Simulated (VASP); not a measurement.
# P in VASP: a series of runs

P is run at these levels: PBEsol; tasks: single point.

Program: VASP 6.6.1. These are calculated values, not measurements. Logs are shortened: lines on timing, memory, paths and dates and some standing lists are left out, and cuts for length are marked.

## 1. The cell of the first run

The typed cell holds 2 atoms: a = 3.556 Å, b = 3.556 Å, c = 3.556 Å, α = 123.19°, β = 89.96°, γ = 116.96°.

## 2. Single point, PBEsol

INCAR reads:

```
SYSTEM = P
  ALGO = Normal
  EDIFF = 1E-6
  ENCUT = 500
  GGA = PS
  GGA_COMPAT = .FALSE.
  ISIF = 2
  ISMEAR = -1
  LASPH = .TRUE.
  LCHARG = .FALSE.
  LREAL = .FALSE.
  LWAVE = .FALSE.
  NBANDS = 12
  NELM = 120
  PREC = Accurate
  SIGMA = 0.05
```

KPOINTS reads:

```
k-points
0
G
  6 6 6
  0 0 0
```

POSCAR reads:

```
P
1.0
   -1.6915100000      2.5151650000      1.8589440000
    1.6915100000     -2.5151650000      1.8589440000
    1.6915100000      2.5151650000     -1.8589440000
P
2
Direct
    0.7826353449      0.0524834484      0.7316875604
    0.2089554143      0.9575016744      0.2527303655
```

Potentials or basis: VASP PAW PBE potentials, release 64 (P).

On the command line:

```console
> cat potpaw_PBE.64/P/POTCAR > POTCAR
> mpirun -np 1 vasp_std > vasp.out
```

OUTCAR:

```text
SYSTEM = P
   EDIFF = 1E-6
   ENCUT = 500
   GGA = PS
   ISIF = 2
   ISMEAR = -1
   LASPH = .TRUE.
   LREAL = .FALSE.
   NELM = 120
   PREC = Accurate

 ion  position               nearest neighbor table
   1  0.783  0.052  0.732-   2 2.27   2 2.27   2 2.43   2 2.65   2 2.79   2 2.79
   2  0.209  0.958  0.253-   1 2.27   1 2.27   1 2.43   1 2.65   1 2.79   1 2.79

  LATTYP: Found a body centered orthorhombic cell.
 ALAT       =     3.3830200000
 B/A-ratio  =     1.0989849306
 C/A-ratio  =     1.4869347506

  Lattice vectors:

 A1 = (   1.6915100000,  -2.5151650000,  -1.8589440000)
 A2 = (  -1.6915100000,  -2.5151650000,   1.8589440000)
 A3 = (  -1.6915100000,   2.5151650000,  -1.8589440000)

Analysis of symmetry for initial positions (statically):
=====================================================================
 Subroutine PRICEL returns:
 Original cell was already a primitive cell.

 Routine SETGRP: Setting up the symmetry group for a
 body centered orthorhombic supercell.

 Subroutine GETGRP returns: Found  2 space group operations
 (whereof  1 operations were pure point group operations)
 out of a pool of  8 trial point group operations.

The static configuration has the point symmetry C_1 .
 The point group associated with its full space group is S_2 .

Analysis of symmetry for dynamics (positions and initial velocities):
=====================================================================
 Subroutine PRICEL returns:
 Original cell was already a primitive cell.

 Routine SETGRP: Setting up the symmetry group for a
 body centered orthorhombic supercell.

 Subroutine GETGRP returns: Found  2 space group operations
 (whereof  1 operations were pure point group operations)
 out of a pool of  8 trial point group operations.

The dynamic configuration has the point symmetry C_1 .
 The point group associated with its full space group is S_2 .

 Subroutine INISYM returns: Found  2 space group operations
 (whereof  1 operations are pure point group operations),
 and found     1 'primitive' translations

----------------------------------------------------------------------------------------

                                     Primitive cell

  volume of cell :      31.6350

  direct lattice vectors                    reciprocal lattice vectors
    -1.691510000  2.515165000  1.858944000     0.000000000  0.198794115  0.268969910
     1.691510000 -2.515165000  1.858944000     0.295593878  0.000000000  0.268969910
     1.691510000  2.515165000 -1.858944000     0.295593878  0.198794115  0.000000000

  length of vectors
     3.555690348  3.555690348  3.555690348     0.334460629  0.399650538  0.356223021
[... 87 lines left out ...]
   ISIF   =      2    stress and relaxation
   ISYM   =      2    0-nonsym 1-usesym 2-fastsym
   POTIM  = 0.5000    time-step for ionic-motion
   TEBEG  =    0.0;   TEEND  =   0.0 temperature during run
   PSTRESS=    0.0 pullay stress
   NELECT =      10.0000    total number of electrons
   NUPDOWN=      -1.0000    fix difference up-down
   EMIN   =  10.00;   EMAX   =-10.00  energy-range for DOS
   EFERMI =   0.00;   METHOD = LEGACY
   ISMEAR =    -1;   SIGMA  =   0.05  broadening in eV -4-tet -1-fermi 0-gaus
   EFERMI_NEDOS =   21; number of points for ismear=-14 and -15
   IALGO  =     38    algorithm
   IMIX   =      4    mixing-type and parameters
     AMIX     =   0.40;   BMIX     =  1.00
     AMIX_MAG =   1.60;   BMIX_MAG =  1.00
  volume/ion in A,a.u.               =      15.82       106.74
  Fermi-wavevector in a.u.,A,eV,Ry     =   1.115199  2.107421 16.921142  1.243669
  Thomas-Fermi vector in A             =   2.251801
   LORBIT       =      0    0 simple, 1 ext, 2 COOP (PROOUT), +10 PAW based schemes
   GGA     = PS    functional components
   LHFCALC =     F    Hartree Fock is set to
   AEXX    =    0.0000 exact exchange contribution
   IVDW    =     0    specifies the selected vdW correction
   LEPSILON=     F    determine dielectric tensor
   LRPA    =     F    only Hartree local field effects (RPA)
 non-spin polarized calculation
  energy-cutoff  :      500.00
  volume of cell :       31.63
 maximum number of plane-waves:       821
 NGX is ok and might be reduce to    28

 number of electron      10.0000000 magnetization

 Free energy of the ion-electron system (eV)
  ---------------------------------------------------
  ext. energy  EPLUGINS =         0.00000000
  ---------------------------------------------------
  free energy    TOTEN  =       -11.56849972 eV

  energy without entropy =      -11.56644838  energy(sigma->0) =      -11.56747405

 E-fermi :   8.8086     XC(G=0): -10.9763

 val. band max:        8.7896381772   @ k =   0.0000   0.0000   0.5000
 cond. band min:       9.0236230855   @ k =   0.5000   0.5000   0.0000
 fundamental gap:      0.2339849083
 Fermi energy:         8.8086143385

 k-point     1 :       0.0000    0.0000    0.0000
  band No.  band energies     occupation
      1      -7.4397      2.00000
      2       5.7332      2.00000
      3       5.8968      2.00000
      4       6.3496      2.00000
      5       6.6827      2.00000
      6      10.5622      0.00000
      7      11.5870      0.00000
      8      12.7308      0.00000
      9      14.3860      0.00000
     10      14.9045      0.00000
     11      15.7987      0.00000
     12      15.8661      0.00000
[... 331 lines left out ...]
 k-point    24 :       0.1667   -0.3333    0.1667
  band No.  band energies     occupation
      1      -6.3256      2.00000
      2       1.4870      2.00000
      3       3.9632      2.00000
      4       6.4309      2.00000
      5       8.7599      1.45159
      6       9.6971      0.00000
      7       9.9490      0.00000
      8      12.9525      0.00000
      9      14.2336      0.00000
     10      15.1220      0.00000
     11      17.8171      0.00000
     12      18.8945      0.00000

 [... further k-points ...]
[... 5 lines left out ...]
  --------------------------------------------------------------------------------------
  -------------------------------------------------------------------------------------
  Total       -0.2678046     -0.2224912     -0.5628292     -0.0000707     -0.4508429      0.0023727
  in kB      -13.5631696    -11.2682379    -28.5049213     -0.0035831    -22.8332879      0.1201693
  external PRESSURE =     -17.7787763 kB  Pullay stress =       0.0000000 kB

 VOLUME and BASIS-vectors are now :
 -----------------------------------------------------------------------------
  energy-cutoff  :      500.00
  volume of cell :       31.63
      direct lattice vectors                 reciprocal lattice vectors
    -1.691510000  2.515165000  1.858944000     0.000000000  0.198794115  0.268969910
     1.691510000 -2.515165000  1.858944000     0.295593878  0.000000000  0.268969910
     1.691510000  2.515165000 -1.858944000     0.295593878  0.198794115  0.000000000

 POSITION                                       TOTAL-FORCE (eV/Angst)
 -----------------------------------------------------------------------------------
      0.00260      3.67677      0.19227        -0.002887     -0.046456      0.010881
      1.69367     -1.24706      1.69857         0.002887      0.046456     -0.010881
 -----------------------------------------------------------------------------------
    total drift:                               -0.000000      0.000000      0.000000

  FREE ENERGIE OF THE ION-ELECTRON SYSTEM (eV)
  ---------------------------------------------------
  free  energy   TOTEN  =       -11.5684997200 eV

  energy  without entropy=      -11.5664483848  energy(sigma->0) =      -11.56747405
```

OSZICAR:

```text
N       E                     dE             d eps       ncg     rms          rms(c)
DAV:   1     0.174080601124E+02    0.17408E+02   -0.43651E+03  2688   0.695E+02
DAV:   2    -0.105884501489E+02   -0.27997E+02   -0.26703E+02  3516   0.111E+02
DAV:   3    -0.116092628170E+02   -0.10208E+01   -0.10166E+01  3484   0.197E+01
DAV:   4    -0.116152038035E+02   -0.59410E-02   -0.59400E-02  3196   0.182E+00
DAV:   5    -0.116152493224E+02   -0.45519E-04   -0.45518E-04  3492   0.152E-01    0.673E+00
DAV:   6    -0.115841609552E+02    0.31088E-01   -0.10037E-02  3208   0.575E-01    0.398E+00
DAV:   7    -0.115685216690E+02    0.15639E-01   -0.18081E-02  3220   0.822E-01    0.950E-02
DAV:   8    -0.115684808667E+02    0.40802E-04   -0.22268E-03  3104   0.311E-01    0.796E-02
DAV:   9    -0.115684930504E+02   -0.12184E-04   -0.73676E-05  3408   0.594E-02    0.512E-02
DAV:  10    -0.115684996658E+02   -0.66155E-05   -0.59009E-06  3216   0.163E-02    0.846E-03
DAV:  11    -0.115684997200E+02   -0.54209E-07   -0.87900E-07  2140   0.592E-03
   1 F= -.11568500E+02 E0= -.11567474E+02  d E =-.205134E-02
```

It took 44 s on 1 thread of Intel Xeon 8481C, shared host; peak memory 0.16 GiB.

Results:

| Property | Result |
| --- | --- |
| Free energy | -11.5685 eV |
| Pressure | -1.8 GPa |
| Largest force | 0.048 eV/Å |
| Band gap on the k mesh | zero (bands 5 and 6 overlap by 1.08 eV) |

Forces in eV/Å, atoms in the order of the input:
```
P   -0.003 -0.046  0.011
P    0.003  0.046 -0.011
```

Caveat: the k points lie up to 0.37 Å⁻¹ apart, too coarse for converged energies and pressures of a metal; the PAW data sets were made with another functional, which shifts forces and pressure a little.

## 3. Single point, PBEsol

INCAR reads:

```
ALGO = Normal ; EDIFF = 1E-6
ENCUT = 500 ; GGA = PS
GGA_COMPAT = False ; ISIF = 2
ISMEAR = -1 ; LASPH = True
LCHARG = False ; LREAL = False
LWAVE = False ; NBANDS = 12
NELM = 120 ; PREC = Accurate
SIGMA = 0.05
```

KPOINTS reads:

```
k-points
0
Gamma
  6 6 6
```

POSCAR reads:

```
P
1.0
   -1.6915100000      2.5151650000      1.8589440000
    1.6915100000     -2.5151650000      1.8589440000
    1.6915100000      2.5151650000     -1.8589440000
P
2
Direct
    0.7788343567      0.0503554902      0.7288574998
    0.2127564025      0.9596296326      0.2555604261
```

Potentials or basis: VASP PAW PBE potentials, release 64 (P).

On the command line:

```console
> cat potpaw_PBE.64/P/POTCAR > POTCAR
> mpirun -np 1 vasp_std > vasp.out
```

Run time: 25 s. Hardware: 1 thread of Intel Xeon 8481C, shared host; peak memory 0.17 GiB.

The run converged. Its results:

| Item | Value |
| --- | --- |
| Free energy | -11.5689 eV |
| Pressure | -2.0 GPa |
| Largest force | 0.067 eV/Å |
| Band gap on the k mesh | zero (bands 5 and 6 overlap by 1.03 eV) |

Forces on the atoms (eV/Å):
```
P    0.022 -0.019  0.061
P   -0.022  0.019 -0.061
```

Stress tensor (GPa, compression positive):
```
-1.41  0.00 -0.09
 0.00 -1.51 -2.74
-0.09 -2.74 -3.04
```

Levels at points of the mesh, in eV from the Fermi level:
```csv
k point,band 2,band 3,band 4,band 5,band 6,band 7,band 8,band 9
"(0.00, 0.00, 0.00)",-3.17,-2.97,-2.45,-2.21,1.73,2.81,3.74,5.63
"(0.50, 0.00, 0.00)",-11.64,-2.95,-2.11,-0.68,0.73,0.90,1.52,9.30
"(0.00, 0.50, 0.50)",-10.88,-2.65,-2.38,-1.18,0.30,0.40,2.06,9.12
"(0.00, 0.50, 0.00)",-9.77,-6.65,-5.53,-4.95,0.37,6.73,7.34,8.68
"(0.50, 0.00, 0.50)",-9.81,-6.62,-5.52,-4.96,0.39,6.72,7.33,8.70
"(0.50, 0.50, 0.00)",-11.91,-3.49,-2.94,-0.36,-0.15,0.21,0.44,10.20
"(0.00, 0.00, 0.50)",-11.88,-3.51,-2.92,-0.38,-0.15,0.20,0.46,10.19
"(0.50, 0.50, 0.50)",-9.01,-7.31,-5.42,-4.88,0.35,6.63,8.19,8.90
```

Caveat: the k points lie up to 0.37 Å⁻¹ apart, too coarse for converged energies and pressures of a metal; the PAW data sets were made with another functional, which shifts forces and pressure a little.

## 4. Single point, PBEsol

INCAR reads:

```
PREC = Accurate
ENCUT = 500
EDIFF = 1E-6
ISMEAR = -1
SIGMA = 0.05
LREAL = F
LASPH = T
NELM = 120
ALGO = Normal
ISIF = 2
LWAVE = F
LCHARG = F
GGA = PS
NBANDS = 12
GGA_COMPAT = F
```

KPOINTS reads:

```
Automatic mesh
0
Gamma
  6 6 6
```

POSCAR reads:

```
P
1.0
   -1.6915100000      2.5151650000      1.8589440000
    1.6915100000     -2.5151650000      1.8589440000
    1.6915100000      2.5151650000     -1.8589440000
P
2
Direct
    0.7797631925      0.0503633936      0.7293659352
    0.2118275667      0.9596217292      0.2550519907
```

On the command line:

```console
> cat potpaw_PBE.64/P/POTCAR > POTCAR
> mpirun -np 1 vasp_std > vasp.out
```

It took 29 s on 1 thread of Intel Xeon 8481C, shared host; peak memory 0.17 GiB.

The run converged. Its results:

| Item | Value |
| --- | --- |
| Free energy | -11.5688 eV |
| Pressure | -2.0 GPa |
| Largest force | 0.075 eV/Å |
| Band gap on the k mesh | zero (bands 5 and 6 overlap by 1.04 eV) |

Forces in eV/Å, atoms in the order of the input:
```
P    0.031 -0.037  0.058
P   -0.031  0.037 -0.058
```

Stress tensor (GPa, compression positive):
```
-1.43  0.00 -0.13
 0.00 -1.53 -2.61
-0.13 -2.61 -3.03
```

Levels at points of the mesh, in eV from the Fermi level:
```tsv
k point	band 2	band 3	band 4	band 5	band 6	band 7	band 8	band 9
(0.00, 0.00, 0.00)	-3.13	-2.95	-2.44	-2.18	1.75	2.81	3.80	5.62
(0.50, 0.00, 0.00)	-11.59	-2.93	-2.06	-0.70	0.74	0.92	1.56	9.32
(0.00, 0.50, 0.50)	-10.87	-2.65	-2.31	-1.18	0.34	0.44	2.07	9.15
(0.00, 0.50, 0.00)	-9.75	-6.62	-5.49	-4.94	0.40	6.76	7.35	8.71
(0.50, 0.00, 0.50)	-9.80	-6.59	-5.49	-4.95	0.42	6.75	7.33	8.73
(0.50, 0.50, 0.00)	-11.91	-3.45	-2.93	-0.33	-0.11	0.22	0.45	10.24
(0.00, 0.00, 0.50)	-11.87	-3.47	-2.91	-0.35	-0.11	0.20	0.47	10.23
(0.50, 0.50, 0.50)	-8.94	-7.32	-5.39	-4.86	0.37	6.66	8.22	8.92
```

Caveat: the k points lie up to 0.37 Å⁻¹ apart, too coarse for converged energies and pressures of a metal; the PAW data sets were made with another functional, which shifts forces and pressure a little.

## 5. The runs side by side

| cell | gap on the mesh (eV) | pressure (GPa) | largest force (eV/Å) |
| --- | --- | --- | --- |
| as given, atomic positions A | none | -1.8 | 0.05 |
| as given, atomic positions B | none | -2.0 | 0.07 |
| as given, atomic positions C | none | -2.0 | 0.08 |

Alike in all rows: task single point; level PBEsol; potentials or basis VASP PAW PBE potentials, release 64 (P); no spin polarisation; k mesh 6 × 6 × 6; cutoff (eV) 500; smearing fermi-dirac 0.05 eV.

Caveats: all runs use coarse meshes; the PAW data sets were made with another functional, which shifts forces and pressure a little.

Total energies depend on the potentials used, so only differences within one code and one set of settings carry meaning.

The gap in the log of VASP goes by the Fermi energy; the results here count the filled bands.